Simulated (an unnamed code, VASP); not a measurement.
Ge: VASP beside the unnamed code

```xyz
2
Lattice="0.0000 2.8289 2.8289 2.8289 0.0000 2.8289 2.8289 2.8289 0.0000" Properties=species:S:1:pos:R:3 pbc="T T T"
Ge    4.2434    4.2434    4.2434
Ge    2.8289    2.8289    2.8289
```

Alike in both runs: task single point; functional HSE06; k mesh 6 × 6 × 6; occupations fermi-dirac, width 0.05 eV; no spin polarisation.

|  | VASP | unnamed code |
| --- | --- | --- |
| version | VASP 6.6.1 | unnamed code |
| potentials or method | VASP PAW PBE potentials, release 64 (Ge_d), cutoff 520 eV | all-electron PAW datasets made for the crystal |

The unnamed code gave:

- gap on the k mesh at the Fermi level (eV): 0.82
- least direct gap on the mesh (eV): 0.89
- pressure (GPa): 1.0

Estimate VASP's values.

gap on the k mesh at the Fermi level (eV): 0.81; least direct gap on the mesh (eV): 0.88; pressure (GPa): 1.0.

The unnamed code ran all-electron here, and VASP with PAW potentials.

Noted on the unnamed code's run: the program warned that the printed levels may be off, so bands, gaps and densities of states are rough.

How long it took:

- unnamed code: 81 s of wall time on 2 threads of an Arm Neoverse V2, started by `dft run input.yaml --threads 2 --pin off --max-ram 8192MiB --backend cpu --events-out ev --progress --plain --runs-dir out`.

Each run was timed once on a host shared with other jobs, which can slow it. A time includes anything else that the run computed. The unnamed code was a development build. These times show the scale of the cost.
